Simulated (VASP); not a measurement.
# SiO in VASP: notebook

The runs below take SiO through single point, with PBE+D3(BJ).

All numbers are computed with VASP 6.6.1; they aren't measurements. Logs are shortened: lines on timing, memory, paths and dates and some standing lists are left out, and cuts for length are marked.

### Step 1. The cell of the first run

The cell holds a slab with vacuum, 8 atoms: a = 4.435 Å, b = 2.675 Å, c = 21.714 Å, α = 90.00°, β = 90.00°, γ = 90.00°.

### Step 2. Single point, PBE+D3(BJ) (layers slid over each other)

The input, INCAR:

```
SYSTEM = SiO
PREC = Accurate
ENCUT = 520
EDIFF = 1E-6
ISMEAR = 0
SIGMA = 0.05
LREAL = .False.
LASPH = .True.
NELM = 120
ALGO = Normal
ISIF = 2
LWAVE = .False.
LCHARG = .False.
LDIPOL = .True.
IDIPOL = 3
DIPOL = 0.5 0.5 0.402
GGA = PE
IVDW = 12
NBANDS = 30
GGA_COMPAT = .False.
NELMDL = -8
```

The input, KPOINTS:

```
regular mesh
0
Gamma
  6 10 1
  0 0 0
```

The input, POSCAR:

```
SiO
1.0
    4.4348218690      0.0000000000      0.0000000000
    0.0000000000      2.6747403133      0.0000000000
    0.0000000000      0.0000000000     21.7143829628
Si O
4 4
Direct
    0.1679831653      0.2500000000      0.3042771923
    0.6679831653      0.7500000000      0.2072359140
    0.9179831653      1.2500000000      0.5970412784
    0.4179831653      0.7500000000      0.5000000000
    0.3920168347      0.7500000000      0.2699174903
   -0.1079831653      0.2500000000      0.2415956160
    0.6939494959      0.7500000000      0.5626815763
    1.1939494959      1.2500000000      0.5343597020
```

Potentials or basis: VASP PAW PBE potentials, release 64 (Si, O).

On the command line:

```bash
cat potpaw_PBE.64/Si/POTCAR potpaw_PBE.64/O/POTCAR > POTCAR
mpirun -np 1 vasp_std > vasp.out
```

OUTCAR:

```text
SYSTEM = SiO
   PREC = Accurate
   ENCUT = 520
   EDIFF = 1E-6
   ISMEAR = 0
   LREAL = .False.
   LASPH = .True.
   NELM = 120
   ISIF = 2
   GGA = PE
   IVDW = 12
   NELMDL = -8
 IVDW          = 12

 ion  position               nearest neighbor table
   1  0.168  0.250  0.304-   5 1.83   5 1.83   6 1.83
   2  0.668  0.750  0.207-   6 1.83   6 1.83   5 1.83
   3  0.918  0.250  0.597-   7 1.83   7 1.83   8 1.83
   4  0.418  0.750  0.500-   8 1.83   8 1.83   7 1.83
   5  0.392  0.750  0.270-   1 1.83   1 1.83   2 1.83
   6  0.892  0.250  0.242-   2 1.83   2 1.83   1 1.83
   7  0.694  0.750  0.563-   3 1.83   3 1.83   4 1.83
   8  0.194  0.250  0.534-   4 1.83   4 1.83   3 1.83

  LATTYP: Found a simple orthorhombic cell.
 ALAT       =     2.6747403133
 B/A-ratio  =     1.6580382951
 C/A-ratio  =     8.1183144602

  Lattice vectors:

 A1 = (   0.0000000000,  -2.6747403133,   0.0000000000)
 A2 = (   4.4348218690,   0.0000000000,   0.0000000000)
 A3 = (   0.0000000000,   0.0000000000,  21.7143829628)

Analysis of symmetry for initial positions (statically):
=====================================================================
 Subroutine PRICEL returns:
 Original cell was already a primitive cell.

 Routine SETGRP: Setting up the symmetry group for a
 simple orthorhombic supercell.

 Subroutine GETGRP returns: Found  4 space group operations
 (whereof  1 operations were pure point group operations)
 out of a pool of  8 trial point group operations.

The static configuration has the point symmetry C_1 .
 The point group associated with its full space group is C_2h.

Analysis of symmetry for dynamics (positions and initial velocities):
=====================================================================
 Subroutine PRICEL returns:
 Original cell was already a primitive cell.

 Routine SETGRP: Setting up the symmetry group for a
 simple orthorhombic supercell.

 Subroutine GETGRP returns: Found  4 space group operations
 (whereof  1 operations were pure point group operations)
 out of a pool of  8 trial point group operations.

The dynamic configuration has the point symmetry C_1 .
 The point group associated with its full space group is C_2h.

 Subroutine INISYM returns: Found  4 space group operations
 (whereof  1 operations are pure point group operations),
 and found     1 'primitive' translations

----------------------------------------------------------------------------------------

                                     Primitive cell

  volume of cell :     257.5759

  direct lattice vectors                    reciprocal lattice vectors
     4.434821869  0.000000000  0.000000000     0.225488200  0.000000000  0.000000000
     0.000000000  2.674740313  0.000000000     0.000000000  0.373868070  0.000000000
     0.000000000  0.000000000 21.714382963     0.000000000  0.000000000  0.046052425

  length of vectors
     4.434821869  2.674740313 21.714382963     0.225488200  0.373868070  0.046052425

  position of ions in fractional coordinates (direct lattice)
     0.167983165  0.250000000  0.304277192
     0.667983165  0.750000000  0.207235914
     0.917983165  0.250000000  0.597041278
     0.417983165  0.750000000  0.500000000
     0.392016835  0.750000000  0.269917490
     0.892016835  0.250000000  0.241595616
     0.693949496  0.750000000  0.562681576
     0.193949496  0.250000000  0.534359702

  ion indices of the primitive-cell ions
   primitive index   ion index
                 1           1
                 2           2
                 3           3
                 4           4
                 5           5
                 6           6
                 7           7
                 8           8

----------------------------------------------------------------------------------------

 KPOINTS: regular mesh

Automatic generation of k-mesh.
 Grid dimensions read from file:
 generate k-points for:    6   10    1

 Generating k-lattice:

  Cartesian coordinates                     Fractional coordinates (reciprocal lattice)
     0.037581367  0.000000000  0.000000000     0.166666667  0.000000000  0.000000000
     0.000000000  0.037386807  0.000000000     0.000000000  0.100000000  0.000000000
     0.000000000  0.000000000  0.046052425     0.000000000  0.000000000  1.000000000

  Length of vectors
     0.037581367  0.037386807  0.046052425

  Shift w.r.t. Gamma in fractional coordinates (k-lattice)
     0.000000000  0.000000000  0.000000000

 Subroutine IBZKPT returns following result:
 ===========================================

 Found     24 irreducible k-points:

 Following reciprocal coordinates:
            Coordinates               Weight
  0.000000  0.000000  0.000000      1.000000
  0.166667  0.000000  0.000000      2.000000
  0.333333  0.000000  0.000000      2.000000
  0.500000  0.000000  0.000000      1.000000
  0.000000  0.100000  0.000000      2.000000
  0.166667  0.100000  0.000000      4.000000
[... 16 lines left out ...]
  0.333333  0.500000  0.000000      2.000000
  0.500000  0.500000  0.000000      1.000000
   k-points           NKPTS =     24   k-points in BZ     NKDIM =     24   number of bands    NBANDS=     30
   number of dos      NEDOS =    301   number of ions     NIONS =      8
   total plane-waves  NPLWV = 116640
   dimension x,y,z NGX =    36 NGY =   20 NGZ =  162
   dimension x,y,z NGXF=    72 NGYF=   40 NGZF=  324
   ions per type =               4   4
   NGX,Y,Z   is equivalent  to a cutoff of  13.50, 12.43, 12.40 a.u.
   NGXF,Y,Z  is equivalent  to a cutoff of  26.99, 24.86, 24.81 a.u.
 SYSTEM =  SiO
   PREC   = accura    normal or accurate (medium, high low for compatibility)
   ISTART =      0    job   : 0-new  1-cont  2-samecut
   ICHARG =      2    charge: 1-file 2-atom 10-const
   ISPIN  =      1    spin polarized calculation?
   LNONCOLLINEAR =      F non collinear calculations
   LSORBIT =      F    spin-orbit coupling
   LASPH  =      T    aspherical Exc in radial PAW
   ENCUT  =  520.0 eV  38.22 Ry    6.18 a.u.   8.25  4.97 40.37*2*pi/ulx,y,z
   NELM   =    120;   NELMIN=  2; NELMDL= -8     # of ELM steps
   EDIFF  = 0.1E-05   stopping-criterion for ELM
   LREAL  =      F    real-space projection
   EDIFFG = 0.1E-04   stopping-criterion for IOM
   NSW    =      0    number of steps for IOM
   IBRION =     -1    ionic relax: 0-MD 1-quasi-New 2-CG
   NFREE  =      0    steps in history (QN), initial steepest desc. (CG)
   ISIF   =      2    stress and relaxation
   ISYM   =      2    0-nonsym 1-usesym 2-fastsym
   POTIM  = 0.5000    time-step for ionic-motion
   TEBEG  =    0.0;   TEEND  =   0.0 temperature during run
   PSTRESS=    0.0 pullay stress
   NELECT =      40.0000    total number of electrons
   NUPDOWN=      -1.0000    fix difference up-down
   EMIN   =  10.00;   EMAX   =-10.00  energy-range for DOS
   EFERMI =   0.00;   METHOD = LEGACY
   ISMEAR =     0;   SIGMA  =   0.05  broadening in eV -4-tet -1-fermi 0-gaus
   EFERMI_NEDOS =   21; number of points for ismear=-14 and -15
   IALGO  =     38    algorithm
   IMIX   =      4    mixing-type and parameters
     AMIX     =   0.40;   BMIX     =  1.00
     AMIX_MAG =   1.60;   BMIX_MAG =  1.00
  volume/ion in A,a.u.               =      32.20       217.28
  Fermi-wavevector in a.u.,A,eV,Ry     =   0.879954  1.662871 10.535238  0.774318
  Thomas-Fermi vector in A             =   2.000248
   LORBIT       =      0    0 simple, 1 ext, 2 COOP (PROOUT), +10 PAW based schemes
   GGA     = PE    functional components
   LHFCALC =     F    Hartree Fock is set to
   AEXX    =    0.0000 exact exchange contribution
   IVDW    =    12    specifies the selected vdW correction
   LEPSILON=     F    determine dielectric tensor
   LRPA    =     F    only Hartree local field effects (RPA)
 non-spin polarized calculation
 Gauss-broadening in eV      SIGMA  =   0.05
  energy-cutoff  :      520.00
  volume of cell :      257.58
 maximum number of plane-waves:      7002
 NGX is ok and might be reduce to    36
   NGX = 17   NGY =  9   NGZ = 81

 dipolmoment           0.000000      0.000000      0.000036 electrons x Angstroem

 number of electron      39.9999983 magnetization

 dipolmoment           0.000000      0.000000     -0.000004 electrons x Angstroem

 Free energy of the ion-electron system (eV)
  ---------------------------------------------------
  ext. energy  EPLUGINS =         0.00000000
  ---------------------------------------------------
  free energy    TOTEN  =       -52.19366034 eV

  energy without entropy =      -52.19366034  energy(sigma->0) =      -52.19366034

 E-fermi :  -0.5276     XC(G=0):  -5.0013

 val. band max:       -0.8050915764   @ k =   0.0000   0.5000   0.0000
 cond. band min:       0.6332050034   @ k =   0.0000   0.5000   0.0000
 fundamental gap:      1.4382965798
 Fermi energy:        -0.5275969737

 k-point     1 :       0.0000    0.0000    0.0000
  band No.  band energies     occupation
      1     -22.8963      2.00000
      2     -22.8961      2.00000
      3     -21.1132      2.00000
      4     -21.1129      2.00000
      5     -12.1176      2.00000
      6     -12.1088      2.00000
[... 22 lines left out ...]
     29       5.4297      0.00000
     30       5.6168      0.00000

 k-point     2 :       0.1667    0.0000    0.0000
  band No.  band energies     occupation
      1     -22.7988      2.00000
      2     -22.7986      2.00000
      3     -21.2637      2.00000
      4     -21.2634      2.00000
      5     -11.8946      2.00000
      6     -11.8853      2.00000
[... 22 lines left out ...]
     29       5.6978      0.00000
     30       6.1674      0.00000

 k-point     3 :       0.3333    0.0000    0.0000
  band No.  band energies     occupation
      1     -22.5206      2.00000
      2     -22.5204      2.00000
      3     -21.6443      2.00000
      4     -21.6440      2.00000
      5     -11.2899      2.00000
      6     -11.2797      2.00000
[... 682 lines left out ...]
     29       6.7614      0.00000
     30       6.7614      0.00000

 k-point    24 :       0.5000    0.5000    0.0000
  band No.  band energies     occupation
      1     -21.0982      2.00000
      2     -21.0982      2.00000
      3     -21.0981      2.00000
      4     -21.0981      2.00000
      5     -11.0752      2.00000
      6     -11.0752      2.00000
[... 22 lines left out ...]
     29       6.8007      0.00000
     30       6.8007      0.00000

------------------------ aborting loop because EDIFF is reached ----------------------------------------

 vacuum level on the upper side and lower side of the slab       (xc-potential included)        -0.145        -0.145

 Edisp (eV)   -1.05148

 E8    (eV) :    -0.3972

  FORCE on cell =-STRESS in cart. coord.  units (eV):
  Direction    XX          YY          ZZ          XY          YZ          ZX
  --------------------------------------------------------------------------------------
  -------------------------------------------------------------------------------------
  Total      -0.14946    -0.03364    -0.59755     0.00000     0.00000     0.02011
  in kB      -0.92965    -0.20927    -3.71690     0.00000     0.00000     0.12507
  external pressure =       -1.62 kB  Pullay stress =        0.00 kB

 VOLUME and BASIS-vectors are now :
 -----------------------------------------------------------------------------
  energy-cutoff  :      520.00
  volume of cell :      257.58
      direct lattice vectors                 reciprocal lattice vectors
     4.434821869  0.000000000  0.000000000     0.225488200  0.000000000  0.000000000
     0.000000000  2.674740313  0.000000000     0.000000000  0.373868070  0.000000000
     0.000000000  0.000000000 21.714382963     0.000000000  0.000000000  0.046052425

 POSITION                                       TOTAL-FORCE (eV/Angst)
 -----------------------------------------------------------------------------------
      0.74498      0.66869      6.60719         0.010117      0.000000      0.068200
      2.96239      2.00606      4.50000         0.004574      0.000000      0.012242
      4.07109      0.66869     12.96438        -0.004574      0.000000     -0.012242
      1.85368      2.00606     10.85719        -0.010117     -0.000000     -0.068200
      1.73852      2.00606      5.86109        -0.010870      0.000000      0.015539
      3.95594      0.66869      5.24610        -0.005021      0.000000     -0.000821
      3.07754      2.00606     12.21828         0.005021     -0.000000      0.000821
      0.86013      0.66869     11.60329         0.010870      0.000000     -0.015539
 -----------------------------------------------------------------------------------
    total drift:                               -0.000049     -0.000000     -0.000172

  FREE ENERGIE OF THE ION-ELECTRON SYSTEM (eV)
  ---------------------------------------------------
  free  energy   TOTEN  =       -53.2451370623 eV

  energy  without entropy=      -53.2451370623  energy(sigma->0) =      -53.24513706

 vacuum level on the upper side and lower side of the slab         4.569         4.569
```

Wall time 8.2 min (1 thread of Intel Xeon 8259CL, shared host); peak memory 0.41 GiB.

What came out:

| Property | Result |
| --- | --- |
| Free energy | -53.2451 eV |
| Largest force | 0.069 eV/Å |
| Band gap on the k mesh | 1.44 eV |
| Dispersion energy per atom | -0.131 eV |

Forces on the atoms (eV/Å):
```
Si   0.010  0.000  0.068
Si   0.005  0.000  0.012
Si  -0.005  0.000 -0.012
Si  -0.010  0.000 -0.068
O   -0.011  0.000  0.016
O   -0.005  0.000 -0.001
O    0.005  0.000  0.001
O    0.011  0.000 -0.016
```

Caveat: the cell differs from its parent crystal (layers slid over each other).

(Part 1 of 2 ends here.)
